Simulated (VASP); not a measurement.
# Al4N3 in VASP: further runs

The runs below take Al4N3 through single point, with PBE.

Everything below comes from runs of VASP 6.6.1. Logs are shortened: lines on timing, memory, paths and dates and some standing lists are left out, and cuts for length are marked.

### Step 1. The cell of the first run

The cell holds a sheet with vacuum, 7 atoms: a = 3.287 Å, b = 3.287 Å, c = 35.037 Å, α = 90.00°, β = 90.00°, γ = 90.00°.

### Step 2. Single point, PBE

File INCAR:

```
SYSTEM = Al4N3
  PREC = Accurate
  ENCUT = 520
  EDIFF = 1E-6
  ISMEAR = 0
  SIGMA = 0.1
  LREAL = .FALSE.
  LASPH = .TRUE.
  NELM = 120
  ALGO = Normal
  ISIF = 2
  LWAVE = .FALSE.
  LCHARG = .FALSE.
  LDIPOL = .TRUE.
  IDIPOL = 3
  DIPOL = 0.5 0.5 0.281
  GGA = PE
  NBANDS = 22
  GGA_COMPAT = .FALSE.
  NELMDL = -8
```

File KPOINTS:

```
regular mesh
0
G
  12 12 1
  0 0 0
```

File POSCAR:

```
Al4N3
1.0
    2.3242762344     -2.3242762344      0.0000000000
    2.3242762344      2.3242762344      0.0000000000
    0.0000000000      0.0000000000     35.0371272089
Al N
4 3
Direct
    0.7500000000      0.2500000000      0.2436816187
    0.2500000000      0.7500000000      0.1928160613
    0.2500000000      0.2500000000      0.3087810234
    0.7500000000      0.7500000000      0.3087810234
    0.7500000000      0.2500000000      0.1888427540
    0.2500000000      0.2500000000      0.3624456894
    0.7500000000      0.7500000000      0.3624456894
```

Potentials or basis: VASP PAW PBE potentials, release 64 (Al, N).

Command:

```
$ cat potpaw_PBE.64/Al/POTCAR potpaw_PBE.64/N/POTCAR > POTCAR
$ mpirun -np 1 vasp_std > vasp.out
```

OUTCAR:

```text
SYSTEM = Al4N3
   PREC = Accurate
   ENCUT = 520
   EDIFF = 1E-6
   ISMEAR = 0
   LREAL = .FALSE.
   LASPH = .TRUE.
   NELM = 120
   ISIF = 2
   GGA = PE
   NELMDL = -8

 ion  position               nearest neighbor table
   1  0.750  0.250  0.244-   5 1.92   4 2.81   3 2.81   4 2.81   3 2.81   2 2.93   2 2.93   2 2.93
                             2 2.93
   2  0.250  0.750  0.193-   5 2.33   5 2.33   5 2.33   5 2.33   1 2.93   1 2.93   1 2.93   1 2.93

   3  0.250  0.250  0.309-   6 1.88   4 2.32   4 2.32   4 2.32   4 2.32   1 2.81   1 2.81
   4  0.750  0.750  0.309-   7 1.88   3 2.32   3 2.32   3 2.32   3 2.32   1 2.81   1 2.81
   5  0.750  0.250  0.189-   1 1.92   2 2.33   2 2.33   2 2.33   2 2.33
   6  0.250  0.250  0.362-   3 1.88
   7  0.750  0.750  0.362-   4 1.88

  LATTYP: Found a simple tetragonal cell.
 ALAT       =     3.2870229734
 C/A-ratio  =    10.6592279678

  Lattice vectors:

 A1 = (   2.3242762344,  -2.3242762344,   0.0000000000)
 A2 = (   2.3242762344,   2.3242762344,   0.0000000000)
 A3 = (   0.0000000000,   0.0000000000,  35.0371272089)

Analysis of symmetry for initial positions (statically):
=====================================================================
 Subroutine PRICEL returns:
 Original cell was already a primitive cell.

 Routine SETGRP: Setting up the symmetry group for a
 simple tetragonal supercell.

 Subroutine GETGRP returns: Found  8 space group operations
 (whereof  2 operations were pure point group operations)
 out of a pool of 16 trial point group operations.

The static configuration has the point symmetry C_1h.
 The point group associated with its full space group is C_4v.

Analysis of symmetry for dynamics (positions and initial velocities):
=====================================================================
 Subroutine PRICEL returns:
 Original cell was already a primitive cell.

 Routine SETGRP: Setting up the symmetry group for a
 simple tetragonal supercell.

 Subroutine GETGRP returns: Found  8 space group operations
 (whereof  2 operations were pure point group operations)
 out of a pool of 16 trial point group operations.

The dynamic configuration has the point symmetry C_1h.
 The point group associated with its full space group is C_4v.

 Subroutine INISYM returns: Found  8 space group operations
 (whereof  2 operations are pure point group operations),
 and found     1 'primitive' translations

----------------------------------------------------------------------------------------

                                     Primitive cell

  volume of cell :     378.5593

  direct lattice vectors                    reciprocal lattice vectors
     2.324276234 -2.324276234  0.000000000     0.215120730 -0.215120730  0.000000000
     2.324276234  2.324276234  0.000000000     0.215120730  0.215120730  0.000000000
     0.000000000  0.000000000 35.037127209     0.000000000  0.000000000  0.028541153

  length of vectors
     3.287022973  3.287022973 35.037127209     0.304226654  0.304226654  0.028541153

  position of ions in fractional coordinates (direct lattice)
     0.750000000  0.250000000  0.243681619
     0.250000000  0.750000000  0.192816061
     0.250000000  0.250000000  0.308781023
     0.750000000  0.750000000  0.308781023
     0.750000000  0.250000000  0.188842754
     0.250000000  0.250000000  0.362445689
     0.750000000  0.750000000  0.362445689

  ion indices of the primitive-cell ions
   primitive index   ion index
                 1           1
                 2           2
                 3           3
                 4           4
                 5           5
                 6           6
                 7           7

----------------------------------------------------------------------------------------

 KPOINTS: regular mesh

Automatic generation of k-mesh.
 Grid dimensions read from file:
 generate k-points for:   12   12    1

 Generating k-lattice:

  Cartesian coordinates                     Fractional coordinates (reciprocal lattice)
     0.017926727 -0.017926727  0.000000000     0.083333333  0.000000000  0.000000000
     0.017926727  0.017926727  0.000000000     0.000000000  0.083333333  0.000000000
     0.000000000  0.000000000  0.028541153     0.000000000  0.000000000  1.000000000

  Length of vectors
     0.025352221  0.025352221  0.028541153

  Shift w.r.t. Gamma in fractional coordinates (k-lattice)
     0.000000000  0.000000000  0.000000000

 Subroutine IBZKPT returns following result:
 ===========================================

 Found     28 irreducible k-points:

 Following reciprocal coordinates:
            Coordinates               Weight
  0.000000  0.000000  0.000000      1.000000
  0.083333  0.000000  0.000000      4.000000
  0.166667  0.000000  0.000000      4.000000
  0.250000  0.000000  0.000000      4.000000
  0.333333  0.000000  0.000000      4.000000
  0.416667  0.000000  0.000000      4.000000
[... 16 lines left out ...]
  0.333333  0.333333  0.000000      4.000000
  0.416667  0.333333  0.000000      8.000000
 [... further k-points ...]
   k-points           NKPTS =     28   k-points in BZ     NKDIM =     28   number of bands    NBANDS=     22
   number of dos      NEDOS =    301   number of ions     NIONS =      7
   total plane-waves  NPLWV = 155520
   dimension x,y,z NGX =    24 NGY =   24 NGZ =  270
   dimension x,y,z NGXF=    48 NGYF=   48 NGZF=  540
   ions per type =               4   3
   NGX,Y,Z   is equivalent  to a cutoff of  12.14, 12.14, 12.81 a.u.
   NGXF,Y,Z  is equivalent  to a cutoff of  24.28, 24.28, 25.62 a.u.
 SYSTEM =  Al4N3
   PREC   = accura    normal or accurate (medium, high low for compatibility)
   ISTART =      0    job   : 0-new  1-cont  2-samecut
   ICHARG =      2    charge: 1-file 2-atom 10-const
   ISPIN  =      1    spin polarized calculation?
   LNONCOLLINEAR =      F non collinear calculations
   LSORBIT =      F    spin-orbit coupling
   LASPH  =      T    aspherical Exc in radial PAW
   ENCUT  =  520.0 eV  38.22 Ry    6.18 a.u.   6.11  6.11 65.15*2*pi/ulx,y,z
   NELM   =    120;   NELMIN=  2; NELMDL= -8     # of ELM steps
   EDIFF  = 0.1E-05   stopping-criterion for ELM
   LREAL  =      F    real-space projection
   EDIFFG = 0.1E-04   stopping-criterion for IOM
   NSW    =      0    number of steps for IOM
   IBRION =     -1    ionic relax: 0-MD 1-quasi-New 2-CG
   NFREE  =      0    steps in history (QN), initial steepest desc. (CG)
   ISIF   =      2    stress and relaxation
   ISYM   =      2    0-nonsym 1-usesym 2-fastsym
   POTIM  = 0.5000    time-step for ionic-motion
   TEBEG  =    0.0;   TEEND  =   0.0 temperature during run
   PSTRESS=    0.0 pullay stress
   NELECT =      27.0000    total number of electrons
   NUPDOWN=      -1.0000    fix difference up-down
   EMIN   =  10.00;   EMAX   =-10.00  energy-range for DOS
   EFERMI =   0.00;   METHOD = LEGACY
   ISMEAR =     0;   SIGMA  =   0.10  broadening in eV -4-tet -1-fermi 0-gaus
   EFERMI_NEDOS =   21; number of points for ismear=-14 and -15
   IALGO  =     38    algorithm
   IMIX   =      4    mixing-type and parameters
     AMIX     =   0.40;   BMIX     =  1.00
     AMIX_MAG =   1.60;   BMIX_MAG =  1.00
  volume/ion in A,a.u.               =      54.08       364.95
  Fermi-wavevector in a.u.,A,eV,Ry     =   0.678919  1.282971  6.271351  0.460931
  Thomas-Fermi vector in A             =   1.756964
   LORBIT       =      0    0 simple, 1 ext, 2 COOP (PROOUT), +10 PAW based schemes
   GGA     = PE    functional components
   LHFCALC =     F    Hartree Fock is set to
   AEXX    =    0.0000 exact exchange contribution
   IVDW    =     0    specifies the selected vdW correction
   LEPSILON=     F    determine dielectric tensor
   LRPA    =     F    only Hartree local field effects (RPA)
 non-spin polarized calculation
 Gauss-broadening in eV      SIGMA  =   0.10
  energy-cutoff  :      520.00
  volume of cell :      378.56
 maximum number of plane-waves:     10296
   NGX = 13   NGY = 13   NGZ =131

 dipolmoment           0.000000      0.000000     -0.042233 electrons x Angstroem

 number of electron      27.0000001 magnetization

 dipolmoment           0.000000      0.000000      0.268235 electrons x Angstroem

 Free energy of the ion-electron system (eV)
  ---------------------------------------------------
  ext. energy  EPLUGINS =         0.00000000
  ---------------------------------------------------
  free energy    TOTEN  =       -30.85587532 eV

  energy without entropy =      -30.84191759  energy(sigma->0) =      -30.84889645

 E-fermi :  -3.1602     XC(G=0):  -2.8972

 val. band max:       -3.2025389660   @ k =   0.5000   0.0000   0.0000
 cond. band min:      -3.1578482459   @ k =   0.1667   0.0833   0.0000
 fundamental gap:      0.0446907201
 Fermi energy:        -3.1601916567

 k-point     1 :       0.0000    0.0000    0.0000
  band No.  band energies     occupation
      1     -18.4814      2.00000
      2     -18.2356      2.00000
      3     -13.6159      2.00000
      4     -12.9149      2.00000
      5      -9.4323      2.00000
      6      -7.0110      2.00000
[... 14 lines left out ...]
     21       0.9633      0.00000
     22       1.0061      0.00000

 k-point     2 :       0.0833    0.0000    0.0000
  band No.  band energies     occupation
      1     -18.4180      2.00000
      2     -18.1914      2.00000
      3     -13.7287      2.00000
      4     -12.8284      2.00000
      5      -9.3673      2.00000
      6      -6.9816      2.00000
[... 14 lines left out ...]
     21       1.0308      0.00000
     22       1.3197      0.00000
[... 523 lines left out ...]
     21       1.4194      0.00000
     22       1.9636      0.00000

 k-point    24 :       0.4167    0.3333    0.0000
  band No.  band energies     occupation
      1     -17.1064      2.00000
      2     -16.3591      2.00000
      3     -15.6563      2.00000
      4      -9.6975      2.00000
      5      -9.0518      2.00000
      6      -8.2580      2.00000
[... 14 lines left out ...]
     21       1.1960      0.00000
     22       1.9546      0.00000

 [... further k-points ...]

------------------------ aborting loop because EDIFF is reached ----------------------------------------

 vacuum level on the upper side and lower side of the slab       (xc-potential included)         2.207        -2.219

  FORCE on cell =-STRESS in cart. coord.  units (eV):
  Direction    XX          YY          ZZ          XY          YZ          ZX
  --------------------------------------------------------------------------------------
  -------------------------------------------------------------------------------------
  Total       -0.0436237     -0.0436237      0.0507323      0.0000000      0.0000000      0.0000000
  in kB       -0.1846286     -0.1846286      0.2147142      0.0000000      0.0000000      0.0000000
  external PRESSURE =      -0.0515143 kB  Pullay stress =       0.0000000 kB

 VOLUME and BASIS-vectors are now :
 -----------------------------------------------------------------------------
  energy-cutoff  :      520.00
  volume of cell :      378.56
      direct lattice vectors                 reciprocal lattice vectors
     2.324276234 -2.324276234  0.000000000     0.215120730 -0.215120730  0.000000000
     2.324276234  2.324276234  0.000000000     0.215120730  0.215120730  0.000000000
     0.000000000  0.000000000 35.037127209     0.000000000  0.000000000  0.028541153

 POSITION                                       TOTAL-FORCE (eV/Angst)
 -----------------------------------------------------------------------------------
      2.32428     -1.16214      8.53790         0.000000     -0.000000      0.007870
      2.32428      1.16214      6.75572         0.000000     -0.000000     -0.006109
      1.16214      0.00000     10.81880         0.000000     -0.000000     -0.021954
      3.48641      0.00000     10.81880         0.000000      0.000000     -0.021954
      2.32428     -1.16214      6.61651        -0.000000      0.000000      0.002507
      1.16214      0.00000     12.69906        -0.000000     -0.000000      0.019820
      3.48641      0.00000     12.69906        -0.000000      0.000000      0.019820
 -----------------------------------------------------------------------------------
    total drift:                               -0.000000     -0.000000     -0.000049

  FREE ENERGIE OF THE ION-ELECTRON SYSTEM (eV)
  ---------------------------------------------------
  free  energy   TOTEN  =       -30.8558753156 eV

  energy  without entropy=      -30.8419175891  energy(sigma->0) =      -30.84889645

 vacuum level on the upper side and lower side of the slab         5.178         0.686
```

It took 7.3 min on 1 thread of Intel Xeon 6975P-C (Granite Rapids), shared host; peak memory 0.5 GiB.

What came out:

* Free energy: -30.8559 eV
* Largest force: 0.022 eV/Å

Forces on the atoms (eV/Å):
```
Al   0.000  0.000  0.008
Al   0.000  0.000 -0.006
Al   0.000  0.000 -0.022
Al   0.000  0.000 -0.022
N    0.000  0.000  0.003
N    0.000  0.000  0.020
N    0.000  0.000  0.020
```

Levels at points of the mesh, in eV from the Fermi level:
```tsv
k point	band 9	band 10	band 11	band 12	band 13	band 14	band 15	band 16	band 17	band 18
(0.00, 0.00, 0.00)	-2.64	-2.64	-2.41	-0.10	0.02	2.04	2.04	2.36	2.56	2.56
(0.50, 0.00, 0.00)	-2.16	-2.10	-0.99	-0.86	-0.50	-0.48	-0.04	0.61	2.77	3.26
(0.50, 0.50, 0.00)	-3.21	-3.21	-2.79	-2.46	-1.65	-1.13	-1.13	1.99	2.15	2.15
```

(Continued in part 2 of 2.)
